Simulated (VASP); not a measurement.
# Li3ZrO (Pm-3m) in VASP: notebook, part 3 of 3

VASP 6.6.1.

## 4. Relaxation of cell and atoms, PBE

This run uses another cell than the first one, of 10.46 Å³/atom.

Contents of INCAR:

```
PREC = Accurate ; ENCUT = 750
EDIFF = 1E-7 ; ISMEAR = 0
SIGMA = 0.2 ; LREAL = F
LASPH = T ; NELM = 120
ALGO = Normal ; ISIF = 3
LWAVE = F ; LCHARG = F
GGA = PE ; IBRION = 2
NSW = 36 ; EDIFFG = -0.08
GGA_COMPAT = F ; NELMIN = 4
```

Contents of KPOINTS:

```
Automatic mesh
0
Gamma
  4 4 4
```

Contents of POSCAR:

```
Li3ZrO
1.0
    3.7402589000      0.0000000000      0.0000000000
    0.0000000000      3.7402589000      0.0000000000
    0.0000000000      0.0000000000      3.7402589000
Li Zr O
3 1 1
Direct
    0.5000000000      0.0000000000      0.0000000000
    0.0000000000      0.5000000000      0.0000000000
    0.0000000000      0.0000000000      0.5000000000
    0.5000000000      0.5000000000      0.5000000000
    0.0000000000      0.0000000000      0.0000000000
```

Potentials or basis: VASP PAW PBE potentials, release 64 (Li_sv, Zr_sv, O).

On the command line:

```
$ cat potpaw_PBE.64/Li_sv/POTCAR potpaw_PBE.64/Zr_sv/POTCAR potpaw_PBE.64/O/POTCAR > POTCAR
$ mpirun -np 1 vasp_std > vasp.out
```

OUTCAR:

```text
PREC = Accurate
   ENCUT = 750
   EDIFF = 1E-7
   ISMEAR = 0
   LREAL = F
   LASPH = T
   NELM = 120
   ISIF = 3
   GGA = PE
   IBRION = 2
   NSW = 36
   EDIFFG = -0.08
   NELMIN = 4

 ion  position               nearest neighbor table
   1  0.500  0.000  0.000-   5 1.87   5 1.87   4 2.64   4 2.64   4 2.64   4 2.64
   2  0.000  0.500  0.000-   5 1.87   5 1.87   4 2.64   4 2.64   4 2.64   4 2.64
   3  0.000  0.000  0.500-   5 1.87   5 1.87   4 2.64   4 2.64   4 2.64   4 2.64
   4  0.500  0.500  0.500-   1 2.64   2 2.64   3 2.64   1 2.64   2 2.64   1 2.64   3 2.64   1 2.64
                             2 2.64   3 2.64   2 2.64   3 2.64
   5  0.000  0.000  0.000-   1 1.87   2 1.87   3 1.87   3 1.87   2 1.87   1 1.87

  LATTYP: Found a simple cubic cell.
 ALAT       =     3.7402589000

  Lattice vectors:

 A1 = (   3.7402589000,   0.0000000000,   0.0000000000)
 A2 = (   0.0000000000,   3.7402589000,   0.0000000000)
 A3 = (   0.0000000000,   0.0000000000,   3.7402589000)

Analysis of symmetry for initial positions (statically):
=====================================================================
 Subroutine PRICEL returns:
 Original cell was already a primitive cell.

 Routine SETGRP: Setting up the symmetry group for a
 simple cubic supercell.

 Subroutine GETGRP returns: Found 48 space group operations
 (whereof 48 operations were pure point group operations)
 out of a pool of 48 trial point group operations.

The static configuration has the point symmetry O_h .
[... 138 lines left out ...]
  energy-cutoff  :      750.00
  volume of cell :       52.32
 maximum number of plane-waves:      2469
 NGX is ok and might be reduce to    36

--------------------------------------- Ionic step        1  -------------------------------------------

 number of electron      26.9999993 magnetization

 Free energy of the ion-electron system (eV)
  ---------------------------------------------------
  ext. energy  EPLUGINS =         0.00000000
  ---------------------------------------------------
  free energy    TOTEN  =       -19.50000170 eV

  energy without entropy =      -19.39365052  energy(sigma->0) =      -19.44682611

 E-fermi :   7.0693     XC(G=0): -10.7011

 val. band max:        7.0510281370   @ k =   0.5000   0.2500   0.0000
 cond. band min:       7.0980679971   @ k =   0.5000   0.2500   0.0000
 fundamental gap:      0.0470398601
 Fermi energy:         7.0693450250

 k-point     1 :       0.0000    0.0000    0.0000
  band No.  band energies     occupation
      1     -41.9509      2.00000
      2     -38.4434      2.00000
      3     -38.3371      2.00000
      4     -38.3371      2.00000
      5     -19.9973      2.00000
      6     -19.9973      2.00000
[... 305 lines left out ...]
--------------------------------------- Ionic step        4  -------------------------------------------

 number of electron      27.0000005 magnetization

 Free energy of the ion-electron system (eV)
  ---------------------------------------------------
  ext. energy  EPLUGINS =         0.00000000
  ---------------------------------------------------
  free energy    TOTEN  =       -20.44868344 eV

  energy without entropy =      -20.35457622  energy(sigma->0) =      -20.40162983

 E-fermi :   4.6003     XC(G=0):  -9.5341

 val. band max:        4.5207392031   @ k =   0.5000   0.2500   0.0000
 cond. band min:       4.6179217389   @ k =   0.2500   0.2500   0.0000
 fundamental gap:      0.0971825358
 Fermi energy:         4.6003051622

 k-point     1 :       0.0000    0.0000    0.0000
  band No.  band energies     occupation
      1     -44.8837      2.00000
      2     -40.7726      2.00000
      3     -40.7344      2.00000
      4     -40.7344      2.00000
      5     -22.8856      2.00000
      6     -22.8856      2.00000
[... 221 lines left out ...]
  FREE ENERGIE OF THE ION-ELECTRON SYSTEM (eV)
  ---------------------------------------------------
  free  energy   TOTEN  =       -20.4486834368 eV

  energy  without entropy=      -20.3545762247  energy(sigma->0) =      -20.40162983

 reached required accuracy - stopping structural energy minimisation
```

OSZICAR:

```text
N       E                     dE             d eps       ncg     rms          rms(c)
DAV:   1     0.262517582556E+03    0.26252E+03   -0.16779E+04   340   0.216E+03
DAV:   2     0.623333614295E+01   -0.25628E+03   -0.25123E+03   362   0.498E+02
DAV:   3    -0.217251796514E+02   -0.27959E+02   -0.27453E+02   644   0.113E+02
[... 49 lines left out ...]
DAV:   6    -0.204486403815E+02   -0.84003E-03   -0.26448E-03   525   0.263E-01    0.833E-02
DAV:   7    -0.204486717349E+02   -0.31353E-04   -0.27466E-04   489   0.127E-01    0.129E-02
DAV:   8    -0.204486837067E+02   -0.11972E-04   -0.17487E-05   541   0.300E-02    0.400E-03
DAV:   9    -0.204486835054E+02    0.20133E-06   -0.40468E-06   521   0.973E-03    0.188E-03
DAV:  10    -0.204486834368E+02    0.68536E-07   -0.16825E-07   283   0.302E-03
   4 F= -.20448683E+02 E0= -.20401630E+02  d E =-.948682E+00
```

CONTCAR:

```text
Li3ZrO
   1.00000000000000
     4.1082989221035975    0.0000000000000000   -0.0000000000000000
     0.0000000000000000    4.1082989221035984   -0.0000000000000000
    -0.0000000000000000   -0.0000000000000000    4.1082989221035975
  Li              Zr              O
     3     1     1
Direct
     0.5000000000000000    0.0000000000000000    0.0000000000000000
     0.0000000000000000    0.5000000000000000    0.0000000000000000
     0.0000000000000000    0.0000000000000000    0.5000000000000000
     0.5000000000000000    0.5000000000000000    0.5000000000000000
     0.0000000000000000    0.0000000000000000    0.0000000000000000

  0.00000000E+00  0.00000000E+00  0.00000000E+00
  0.00000000E+00  0.00000000E+00  0.00000000E+00
  0.00000000E+00  0.00000000E+00  0.00000000E+00
  0.00000000E+00  0.00000000E+00  0.00000000E+00
  0.00000000E+00  0.00000000E+00  0.00000000E+00
```

Run time: 72 s. Hardware: 1 thread of Intel Xeon (Emerald Rapids), shared host; peak memory 0.22 GiB.

Results:

| Property | Result |
| --- | --- |
| Free energy | -20.4487 eV |
| Relaxed volume | 13.87 Å³/atom |
| Relaxed cell | a = 4.108 Å, b = 4.108 Å, c = 4.108 Å, α = 90.00°, β = 90.00°, γ = 90.00° |
| Space group after relaxing (to 0.1 Å) | Pm-3m (No. 221) |
| Energy gained by relaxing | 189.7 meV/atom |
| Ionic steps | 4 |
| Pressure after relaxing | -0.1 GPa |
| Band gap on the k mesh | zero (an odd number of electrons rules out a gap without spin polarisation) |

Step by step:
```csv
step,energy change (eV),largest force (eV/Å),pressure (GPa),volume (Å³)
1,0.0000,0.0000,22.57,52.32
2,-0.8918,0.0000,3.99,64.30
3,-0.9378,0.0000,-1.47,71.48
4,-0.9487,0.0000,-0.13,69.34
```

Final structure:
```yaml
crystal:
  lattice:
    - [4.10830, 0.00000, 0.00000]
    - [0.00000, 4.10830, 0.00000]
    - [0.00000, 0.00000, 4.10830]
  atoms:
    - { symbol: Li, position: [0.50000, 0.00000, 0.00000] }
    - { symbol: Li, position: [0.00000, 0.50000, 0.00000] }
    - { symbol: Li, position: [0.00000, 0.00000, 0.50000] }
    - { symbol: Zr, position: [0.50000, 0.50000, 0.50000] }
    - { symbol: O, position: [0.00000, 0.00000, 0.00000] }
```

Levels at points of the mesh, in eV from the Fermi level:
| k point | band 9 | band 10 | band 11 | band 12 | band 13 | band 14 | band 15 | band 16 | band 17 |
| --- | --- | --- | --- | --- | --- | --- | --- | --- | --- |
| (0.00, 0.00, 0.00) | -3.82 | -3.82 | -3.82 | -3.24 | -0.78 | -0.78 | 1.38 | 1.38 | 1.38 |
| (0.50, 0.00, 0.00) | -4.75 | -3.81 | -3.81 | -0.92 | -0.66 | 0.31 | 0.76 | 0.76 | 1.50 |
| (0.50, 0.50, 0.00) | -3.80 | -3.80 | -3.53 | -2.22 | -0.43 | 0.25 | 0.25 | 1.73 | 1.73 |
| (0.50, 0.50, 0.50) | -3.72 | -3.72 | -3.72 | 0.32 | 0.32 | 0.32 | 0.66 | 0.66 | 0.66 |

Caveat: the k points lie up to 0.38 Å⁻¹ apart in the final cell, too coarse for converged energies and pressures of a metal; the volume moved by over 15 % at a fixed basis, so the end points are rough.

## 5. Single point, PBE

This run uses another cell than the first one, of 31.81 Å³/atom.

Contents of INCAR:

```
PREC     = Accurate       # precision mode
ENCUT    = 750            # plane-wave cutoff, eV
EDIFF    = 1E-6           # SCF threshold, eV
ISMEAR   = 0              # smearing method
SIGMA    = 0.2            # smearing width, eV
LREAL    = False          # projectors in reciprocal space
LASPH    = True           # aspherical terms in the spheres
NELM     = 120            # most SCF steps
ALGO     = Normal         # electronic algorithm
ISIF     = 2              # what is computed and relaxed
LWAVE    = False          # write WAVECAR
LCHARG   = True           # write CHGCAR
GGA      = PE             # functional
LELF     = True           # ELF
LVHAR    = True         
NBANDS   = 22             # bands
GGA_COMPAT= False
```

Contents of KPOINTS:

```
Automatic mesh
0
Gamma
  5 5 5
```

Contents of POSCAR:

```
Li3ZrO
1.0
    5.4181428395      0.0000000000      0.0000000000
    0.0000000000      5.4181428395      0.0000000000
    0.0000000000      0.0000000000      5.4181428395
Li Zr O
3 1 1
Direct
    0.5000000000      0.0000000000      0.0000000000
    0.0000000000      0.5000000000      0.0000000000
    0.0000000000      0.0000000000      0.5000000000
    0.0000000000      0.0000000000      0.0000000000
    0.5000000000      0.5000000000      0.5000000000
```

On the command line:

```
$ cat potpaw_PBE.64/Li_sv/POTCAR potpaw_PBE.64/Zr_sv/POTCAR potpaw_PBE.64/O/POTCAR > POTCAR
$ mpirun -np 1 vasp_std > vasp.out
```

Run time: 2.1 min. Hardware: 1 thread of Intel Xeon 8481C, shared host; peak memory 0.35 GiB.

It converged, with:

| Item | Value |
| --- | --- |
| Free energy | -11.0850 eV |
| Pressure | 0.1 GPa |
| Band gap on the k mesh | zero (an odd number of electrons rules out a gap without spin polarisation) |

Levels at points of the mesh, in eV from the Fermi level:
```csv
k point,band 11,band 12,band 13,band 14,band 15,band 16,band 17,band 18
"(0.00, 0.00, 0.00)",-0.53,-0.53,-0.09,-0.09,0.78,0.78,0.78,1.85
```

## 6. Summary

| task | cell | k mesh | gap on the mesh (eV) | pressure (GPa) | relaxed volume (Å³/atom) |
| --- | --- | --- | --- | --- | --- |
| relaxation of cell and atoms | relaxed from a = 3.850 Å, 5 atoms, atomic positions A | 4 × 4 × 4 | none | -0.6 | - |
| relaxation of cell and atoms | relaxed from a = 3.643 Å, 5 atoms, atomic positions B | 5 × 5 × 5 | none | 0.0 | 25.08 |
| relaxation of cell and atoms | relaxed from a = 3.740 Å, 5 atoms, atomic positions A | 4 × 4 × 4 | none | -0.1 | 13.87 |
| single point | a = 5.418 Å, 5 atoms, atomic positions B | 5 × 5 × 5 | none | 0.1 | - |

Alike in all rows: level PBE; potentials or basis VASP PAW PBE potentials, release 64 (Li_sv, Zr_sv, O); no spin polarisation; cutoff (eV) 750; smearing gaussian 0.2 eV.

Caveats: some runs use coarse meshes; the volume moved by over 15 % at a fixed basis, so the end points are rough (at least some runs); the highest band is partly filled, so the run has too few bands (at least some runs).

Absolute energies hang on the potentials; compare differences alone.

The gap in the log of VASP goes by the Fermi energy; the results here count the filled bands.